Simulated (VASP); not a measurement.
# CdS (P6_3mc) in VASP: a series of runs

The runs below take CdS through single point, with LDA.

Everything below comes from runs of VASP 6.6.1. Logs are shortened: lines on timing, memory, paths and dates and some standing lists are left out, and cuts for length are marked.

## Step 1: The cell of the first run

The structure is hexagonal, space group P6_3mc (No. 186). The conventional cell has a = 4.111 Å, b = 4.111 Å, c = 6.713 Å, α = 90.00°, β = 90.00°, γ = 120.00°. Within 3.3 Å of Cd (site symmetry 3m) lie 4 S at 2.52 Å. S (site symmetry 3m) has 4 Cd at 2.52 Å within 3.3 Å.

## Step 2: Single point, LDA

Input file INCAR:

```
PREC = Accurate
ENCUT = 500
EDIFF = 1E-6
ISMEAR = 0
SIGMA = 0.03
LREAL = F
LASPH = T
NELM = 120
ALGO = Normal
ISIF = 2
LWAVE = F
LCHARG = T
GGA = CA
LELF = T
LVHAR = T
NBANDS = 26
GGA_COMPAT = F
```

Input file KPOINTS:

```
regular mesh
0
Gamma
  8 8 5
```

Input file POSCAR:

```
CdS
1.0
    4.1111839979      0.0000000000      0.0000000000
   -2.0555919990      3.5603897818      0.0000000000
    0.0000000000      0.0000000000      6.7130000000
Cd S
2 2
Direct
    0.3333333333      0.6666666667      0.0006426659
    0.6666666667      0.3333333333      0.5006426659
    0.3333333333      0.6666666667      0.3763573341
    0.6666666667      0.3333333333      0.8763573341
```

Potentials or basis: VASP PAW LDA potentials, release 64 (Cd, S).

Command:

```sh
$ cat potpaw_LDA.64/Cd/POTCAR potpaw_LDA.64/S/POTCAR > POTCAR
$ mpirun -np 1 vasp_std > vasp.out
```

OUTCAR:

```text
PREC = Accurate
   ENCUT = 500
   EDIFF = 1E-6
   ISMEAR = 0
   LREAL = F
   LASPH = T
   NELM = 120
   ISIF = 2
   GGA = CA

 ion  position               nearest neighbor table
   1  0.333  0.667  0.001-   4 2.52   4 2.52   4 2.52   3 2.52
   2  0.667  0.333  0.501-   3 2.52   3 2.52   3 2.52   4 2.52
   3  0.333  0.667  0.376-   2 2.52   2 2.52   2 2.52   1 2.52
   4  0.667  0.333  0.876-   1 2.52   1 2.52   1 2.52   2 2.52

  LATTYP: Found a hexagonal cell.
 ALAT       =     4.1111839979
 C/A-ratio  =     1.6328629425

  Lattice vectors:

 A1 = (   4.1111839979,   0.0000000000,   0.0000000000)
 A2 = (  -2.0555919990,   3.5603897818,   0.0000000000)
 A3 = (   0.0000000000,   0.0000000000,   6.7130000000)

Analysis of symmetry for initial positions (statically):
=====================================================================
 Subroutine PRICEL returns:
 Original cell was already a primitive cell.

 Routine SETGRP: Setting up the symmetry group for a
 hexagonal supercell.

 Subroutine GETGRP returns: Found 12 space group operations
 (whereof  6 operations were pure point group operations)
 out of a pool of 24 trial point group operations.

The static configuration has the point symmetry C_3v.
 The point group associated with its full space group is C_6v.

Analysis of symmetry for dynamics (positions and initial velocities):
=====================================================================
 Subroutine PRICEL returns:
 Original cell was already a primitive cell.

 Routine SETGRP: Setting up the symmetry group for a
 hexagonal supercell.

 Subroutine GETGRP returns: Found 12 space group operations
 (whereof  6 operations were pure point group operations)
 out of a pool of 24 trial point group operations.

The dynamic configuration has the point symmetry C_3v.
 The point group associated with its full space group is C_6v.

 Subroutine INISYM returns: Found 12 space group operations
 (whereof  6 operations are pure point group operations),
 and found     1 'primitive' translations

----------------------------------------------------------------------------------------

                                     Primitive cell

  volume of cell :      98.2610

  direct lattice vectors                    reciprocal lattice vectors
     4.111183998  0.000000000  0.000000000     0.243238931  0.140434062  0.000000000
    -2.055591999  3.560389782  0.000000000     0.000000000  0.280868124  0.000000000
[... 83 lines left out ...]
   ISPIN  =      1    spin polarized calculation?
   LNONCOLLINEAR =      F non collinear calculations
   LSORBIT =      F    spin-orbit coupling
   LASPH  =      T    aspherical Exc in radial PAW
   ENCUT  =  500.0 eV  36.75 Ry    6.06 a.u.   7.50  7.50 12.24*2*pi/ulx,y,z
   NELM   =    120;   NELMIN=  2; NELMDL= -5     # of ELM steps
   EDIFF  = 0.1E-05   stopping-criterion for ELM
   LREAL  =      F    real-space projection
   EDIFFG = 0.1E-04   stopping-criterion for IOM
   NSW    =      0    number of steps for IOM
   IBRION =     -1    ionic relax: 0-MD 1-quasi-New 2-CG
   NFREE  =      0    steps in history (QN), initial steepest desc. (CG)
   ISIF   =      2    stress and relaxation
   ISYM   =      2    0-nonsym 1-usesym 2-fastsym
   POTIM  = 0.5000    time-step for ionic-motion
   TEBEG  =    0.0;   TEEND  =   0.0 temperature during run
   PSTRESS=    0.0 pullay stress
   NELECT =      36.0000    total number of electrons
   NUPDOWN=      -1.0000    fix difference up-down
   EMIN   =  10.00;   EMAX   =-10.00  energy-range for DOS
   EFERMI =   0.00;   METHOD = LEGACY
   ISMEAR =     0;   SIGMA  =   0.03  broadening in eV -4-tet -1-fermi 0-gaus
   EFERMI_NEDOS =   21; number of points for ismear=-14 and -15
   IALGO  =     38    algorithm
   IMIX   =      4    mixing-type and parameters
     AMIX     =   0.40;   BMIX     =  1.00
     AMIX_MAG =   1.60;   BMIX_MAG =  1.00
  volume/ion in A,a.u.               =      24.57       165.77
  Fermi-wavevector in a.u.,A,eV,Ry     =   1.171427  2.213676 18.670481  1.372242
  Thomas-Fermi vector in A             =   2.307871
   LORBIT       =      0    0 simple, 1 ext, 2 COOP (PROOUT), +10 PAW based schemes
   GGA     = CA    functional components
   LHFCALC =     F    Hartree Fock is set to
   AEXX    =    0.0000 exact exchange contribution
   IVDW    =     0    specifies the selected vdW correction
   LEPSILON=     F    determine dielectric tensor
   LRPA    =     F    only Hartree local field effects (RPA)
 non-spin polarized calculation
 Gauss-broadening in eV      SIGMA  =   0.03
  energy-cutoff  :      500.00
  volume of cell :       98.26
 maximum number of plane-waves:      2539
 NGX is ok and might be reduce to    30

 number of electron      36.0000000 magnetization

 Free energy of the ion-electron system (eV)
  ---------------------------------------------------
  ext. energy  EPLUGINS =         0.00000000
  ---------------------------------------------------
  free energy    TOTEN  =       -14.80994738 eV

  energy without entropy =      -14.80994738  energy(sigma->0) =      -14.80994738

 E-fermi :   1.3996     XC(G=0):  -9.6251

 val. band max:        1.2161675405   @ k =   0.0000   0.0000   0.0000
 cond. band min:       2.2005894113   @ k =   0.0000   0.0000   0.0000
 fundamental gap:      0.9844218708
 Fermi energy:         1.3995702131

 k-point     1 :       0.0000    0.0000    0.0000
  band No.  band energies     occupation
      1     -11.2095      2.00000
      2     -10.7522      2.00000
      3      -6.5858      2.00000
      4      -6.5751      2.00000
      5      -6.5751      2.00000
      6      -6.4881      2.00000
[... 685 lines left out ...]
     25       8.9577      0.00000
     26       9.8007      0.00000

 [... further k-points ...]
[... 5 lines left out ...]
  --------------------------------------------------------------------------------------
  -------------------------------------------------------------------------------------
  Total       -0.8313366     -0.8313366     -0.9149217      0.0000000      0.0000000      0.0000000
  in kB      -13.5552144    -13.5552144    -14.9180966      0.0000000      0.0000000      0.0000000
  external PRESSURE =     -14.0095084 kB  Pullay stress =       0.0000000 kB

 VOLUME and BASIS-vectors are now :
 -----------------------------------------------------------------------------
  energy-cutoff  :      500.00
  volume of cell :       98.26
      direct lattice vectors                 reciprocal lattice vectors
     4.111183998  0.000000000  0.000000000     0.243238931  0.140434062  0.000000000
    -2.055591999  3.560389782  0.000000000     0.000000000  0.280868124  0.000000000
     0.000000000  0.000000000  6.713000000     0.000000000  0.000000000  0.148964695

 POSITION                                       TOTAL-FORCE (eV/Angst)
 -----------------------------------------------------------------------------------
     -0.00000      2.37359      0.00431        -0.000000      0.000000      0.001257
      2.05559      1.18680      3.36081         0.000000      0.000000      0.001257
     -0.00000      2.37359      2.52649         0.000000      0.000000     -0.001257
      2.05559      1.18680      5.88299        -0.000000     -0.000000     -0.001257
 -----------------------------------------------------------------------------------
    total drift:                               -0.000000      0.000000      0.000484

  FREE ENERGIE OF THE ION-ELECTRON SYSTEM (eV)
  ---------------------------------------------------
  free  energy   TOTEN  =       -14.8099473801 eV

  energy  without entropy=      -14.8099473801  energy(sigma->0) =      -14.80994738
```

Run time: 1.9 min. Hardware: 1 thread of Intel Xeon (Emerald Rapids), shared host; peak memory 0.2 GiB.

What came out:

| Item | Value |
| --- | --- |
| Free energy | -14.8099 eV |
| Pressure | -1.4 GPa |
| Band gap on the k mesh | 0.98 eV |

Stress tensor (GPa, compression positive):
```
-1.36  0.00  0.00
 0.00 -1.36  0.00
 0.00  0.00 -1.49
```

## Step 3: Single point, LDA

Input file INCAR:

```
PREC = Accurate
ENCUT = 500
EDIFF = 1E-6
ISMEAR = 0
SIGMA = 0.05
LREAL = F
LASPH = T
NELM = 120
ALGO = Normal
ISIF = 2
LWAVE = F
LCHARG = F
GGA = CA
NBANDS = 26
GGA_COMPAT = F
```

Input file KPOINTS:

```
Automatic mesh
0
Gamma
  8 8 5
```

POSCAR is that of step 2.

Potentials or basis: VASP PAW LDA potentials, release 64 (Cd, S).

Command:

```sh
$ cat potpaw_LDA.64/Cd/POTCAR potpaw_LDA.64/S/POTCAR > POTCAR
$ mpirun -np 1 vasp_std > vasp.out
```

OUTCAR:

```text
PREC = Accurate
   ENCUT = 500
   EDIFF = 1E-6
   ISMEAR = 0
   LREAL = F
   LASPH = T
   NELM = 120
   ISIF = 2
   GGA = CA

 ion  position               nearest neighbor table
   1  0.333  0.667  0.001-   4 2.52   4 2.52   4 2.52   3 2.52
   2  0.667  0.333  0.501-   3 2.52   3 2.52   3 2.52   4 2.52
   3  0.333  0.667  0.376-   2 2.52   2 2.52   2 2.52   1 2.52
   4  0.667  0.333  0.876-   1 2.52   1 2.52   1 2.52   2 2.52

  LATTYP: Found a hexagonal cell.
 ALAT       =     4.1111839979
 C/A-ratio  =     1.6328629425

  Lattice vectors:

 A1 = (   4.1111839979,   0.0000000000,   0.0000000000)
 A2 = (  -2.0555919990,   3.5603897818,   0.0000000000)
 A3 = (   0.0000000000,   0.0000000000,   6.7130000000)

Analysis of symmetry for initial positions (statically):
=====================================================================
 Subroutine PRICEL returns:
 Original cell was already a primitive cell.

 Routine SETGRP: Setting up the symmetry group for a
 hexagonal supercell.

 Subroutine GETGRP returns: Found 12 space group operations
 (whereof  6 operations were pure point group operations)
 out of a pool of 24 trial point group operations.

The static configuration has the point symmetry C_3v.
 The point group associated with its full space group is C_6v.

Analysis of symmetry for dynamics (positions and initial velocities):
=====================================================================
 Subroutine PRICEL returns:
 Original cell was already a primitive cell.

 Routine SETGRP: Setting up the symmetry group for a
 hexagonal supercell.

 Subroutine GETGRP returns: Found 12 space group operations
 (whereof  6 operations were pure point group operations)
 out of a pool of 24 trial point group operations.

The dynamic configuration has the point symmetry C_3v.
 The point group associated with its full space group is C_6v.

 Subroutine INISYM returns: Found 12 space group operations
 (whereof  6 operations are pure point group operations),
 and found     1 'primitive' translations

----------------------------------------------------------------------------------------

                                     Primitive cell

  volume of cell :      98.2610

  direct lattice vectors                    reciprocal lattice vectors
     4.111183998  0.000000000  0.000000000     0.243238931  0.140434062  0.000000000
    -2.055591999  3.560389782  0.000000000     0.000000000  0.280868124  0.000000000
     0.000000000  0.000000000  6.713000000     0.000000000  0.000000000  0.148964695

  length of vectors
     4.111183998  4.111183998  6.713000000     0.280868124  0.280868124  0.148964695

  position of ions in fractional coordinates (direct lattice)
     0.333333333  0.666666667  0.000642666
     0.666666667  0.333333333  0.500642666
     0.333333333  0.666666667  0.376357334
     0.666666667  0.333333333  0.876357334

  ion indices of the primitive-cell ions
   primitive index   ion index
                 1           1
                 2           2
                 3           3
                 4           4

----------------------------------------------------------------------------------------

 KPOINTS: Automatic mesh

Automatic generation of k-mesh.
 Grid dimensions read from file:
 generate k-points for:    8    8    5

 Generating k-lattice:

  Cartesian coordinates                     Fractional coordinates (reciprocal lattice)
     0.030404866  0.017554258  0.000000000     0.125000000  0.000000000  0.000000000
     0.000000000  0.035108516  0.000000000     0.000000000  0.125000000  0.000000000
     0.000000000  0.000000000  0.029792939     0.000000000  0.000000000  0.200000000

  Length of vectors
     0.035108516  0.035108516  0.029792939

  Shift w.r.t. Gamma in fractional coordinates (k-lattice)
     0.000000000  0.000000000  0.000000000

 Subroutine IBZKPT returns following result:
 ===========================================

 Found     30 irreducible k-points:

 Following reciprocal coordinates:
            Coordinates               Weight
  0.000000  0.000000  0.000000      1.000000
  0.125000 -0.000000  0.000000      6.000000
  0.250000 -0.000000  0.000000      6.000000
  0.375000 -0.000000  0.000000      6.000000
  0.500000 -0.000000  0.000000      3.000000
  0.125000  0.125000  0.000000      6.000000
[... 16 lines left out ...]
  0.250000 -0.000000  0.400000     12.000000
  0.375000 -0.000000  0.400000     12.000000
 [... further k-points ...]
   k-points           NKPTS =     30   k-points in BZ     NKDIM =     30   number of bands    NBANDS=     26
   number of dos      NEDOS =    301   number of ions     NIONS =      4
   total plane-waves  NPLWV =  45000
   dimension x,y,z NGX =    30 NGY =   30 NGZ =   50
   dimension x,y,z NGXF=    60 NGYF=   60 NGZF=  100
   ions per type =               2   2
   NGX,Y,Z   is equivalent  to a cutoff of  12.13, 12.13, 12.38 a.u.
   NGXF,Y,Z  is equivalent  to a cutoff of  24.26, 24.26, 24.76 a.u.
 SYSTEM =  unknown system
   PREC   = accura    normal or accurate (medium, high low for compatibility)
   ISTART =      0    job   : 0-new  1-cont  2-samecut
   ICHARG =      2    charge: 1-file 2-atom 10-const
   ISPIN  =      1    spin polarized calculation?
   LNONCOLLINEAR =      F non collinear calculations
   LSORBIT =      F    spin-orbit coupling
   LASPH  =      T    aspherical Exc in radial PAW
   ENCUT  =  500.0 eV  36.75 Ry    6.06 a.u.   7.50  7.50 12.24*2*pi/ulx,y,z
   NELM   =    120;   NELMIN=  2; NELMDL= -5     # of ELM steps
   EDIFF  = 0.1E-05   stopping-criterion for ELM
   LREAL  =      F    real-space projection
   EDIFFG = 0.1E-04   stopping-criterion for IOM
   NSW    =      0    number of steps for IOM
   IBRION =     -1    ionic relax: 0-MD 1-quasi-New 2-CG
   NFREE  =      0    steps in history (QN), initial steepest desc. (CG)
   ISIF   =      2    stress and relaxation
   ISYM   =      2    0-nonsym 1-usesym 2-fastsym
   POTIM  = 0.5000    time-step for ionic-motion
   TEBEG  =    0.0;   TEEND  =   0.0 temperature during run
   PSTRESS=    0.0 pullay stress
   NELECT =      36.0000    total number of electrons
   NUPDOWN=      -1.0000    fix difference up-down
   EMIN   =  10.00;   EMAX   =-10.00  energy-range for DOS
   EFERMI =   0.00;   METHOD = LEGACY
   ISMEAR =     0;   SIGMA  =   0.05  broadening in eV -4-tet -1-fermi 0-gaus
   EFERMI_NEDOS =   21; number of points for ismear=-14 and -15
   IALGO  =     38    algorithm
   IMIX   =      4    mixing-type and parameters
     AMIX     =   0.40;   BMIX     =  1.00
     AMIX_MAG =   1.60;   BMIX_MAG =  1.00
  volume/ion in A,a.u.               =      24.57       165.77
  Fermi-wavevector in a.u.,A,eV,Ry     =   1.171427  2.213676 18.670481  1.372242
  Thomas-Fermi vector in A             =   2.307871
   LORBIT       =      0    0 simple, 1 ext, 2 COOP (PROOUT), +10 PAW based schemes
   GGA     = CA    functional components
   LHFCALC =     F    Hartree Fock is set to
   AEXX    =    0.0000 exact exchange contribution
   IVDW    =     0    specifies the selected vdW correction
   LEPSILON=     F    determine dielectric tensor
   LRPA    =     F    only Hartree local field effects (RPA)
 non-spin polarized calculation
 Gauss-broadening in eV      SIGMA  =   0.05
  energy-cutoff  :      500.00
  volume of cell :       98.26
 maximum number of plane-waves:      2539
 NGX is ok and might be reduce to    30

 number of electron      36.0000000 magnetization

 Free energy of the ion-electron system (eV)
  ---------------------------------------------------
  ext. energy  EPLUGINS =         0.00000000
  ---------------------------------------------------
  free energy    TOTEN  =       -14.80994738 eV

  energy without entropy =      -14.80994738  energy(sigma->0) =      -14.80994738

 E-fermi :   1.4792     XC(G=0):  -9.6251

 val. band max:        1.2161675405   @ k =   0.0000   0.0000   0.0000
 cond. band min:       2.2005894114   @ k =   0.0000   0.0000   0.0000
 fundamental gap:      0.9844218709
 Fermi energy:         1.4791851418

 k-point     1 :       0.0000    0.0000    0.0000
  band No.  band energies     occupation
      1     -11.2095      2.00000
      2     -10.7522      2.00000
      3      -6.5858      2.00000
      4      -6.5751      2.00000
      5      -6.5751      2.00000
      6      -6.4881      2.00000
[... 18 lines left out ...]
     25       8.6597      0.00000
     26       8.6881      0.00000
[... 644 lines left out ...]
      4      -6.4216      2.00000
      5      -6.4067      2.00000
      6      -6.3521      2.00000
[... 18 lines left out ...]
     25       8.9577      0.00000
     26       9.8007      0.00000

 [... further k-points ...]
[... 5 lines left out ...]
  --------------------------------------------------------------------------------------
  -------------------------------------------------------------------------------------
  Total       -0.8313366     -0.8313366     -0.9149217      0.0000000      0.0000000      0.0000000
  in kB      -13.5552139    -13.5552139    -14.9180967      0.0000000      0.0000000      0.0000000
  external PRESSURE =     -14.0095082 kB  Pullay stress =       0.0000000 kB

 VOLUME and BASIS-vectors are now :
 -----------------------------------------------------------------------------
  energy-cutoff  :      500.00
  volume of cell :       98.26
      direct lattice vectors                 reciprocal lattice vectors
     4.111183998  0.000000000  0.000000000     0.243238931  0.140434062  0.000000000
    -2.055591999  3.560389782  0.000000000     0.000000000  0.280868124  0.000000000
     0.000000000  0.000000000  6.713000000     0.000000000  0.000000000  0.148964695

 POSITION                                       TOTAL-FORCE (eV/Angst)
 -----------------------------------------------------------------------------------
     -0.00000      2.37359      0.00431         0.000000     -0.000000      0.001257
      2.05559      1.18680      3.36081        -0.000000      0.000000      0.001257
     -0.00000      2.37359      2.52649        -0.000000     -0.000000     -0.001257
      2.05559      1.18680      5.88299        -0.000000     -0.000000     -0.001257
 -----------------------------------------------------------------------------------
    total drift:                               -0.000000      0.000000      0.000484

  FREE ENERGIE OF THE ION-ELECTRON SYSTEM (eV)
  ---------------------------------------------------
  free  energy   TOTEN  =       -14.8099473802 eV

  energy  without entropy=      -14.8099473802  energy(sigma->0) =      -14.80994738
```

It took 66 s on 1 thread of Intel Xeon 8481C, shared host; peak memory 0.2 GiB.

What came out:

```
Free energy            : -14.8099 eV
Pressure               : -1.4 GPa
Band gap on the k mesh : 0.98 eV
```

Stress tensor (GPa, compression positive):
```
-1.36  0.00  0.00
 0.00 -1.36  0.00
 0.00  0.00 -1.49
```
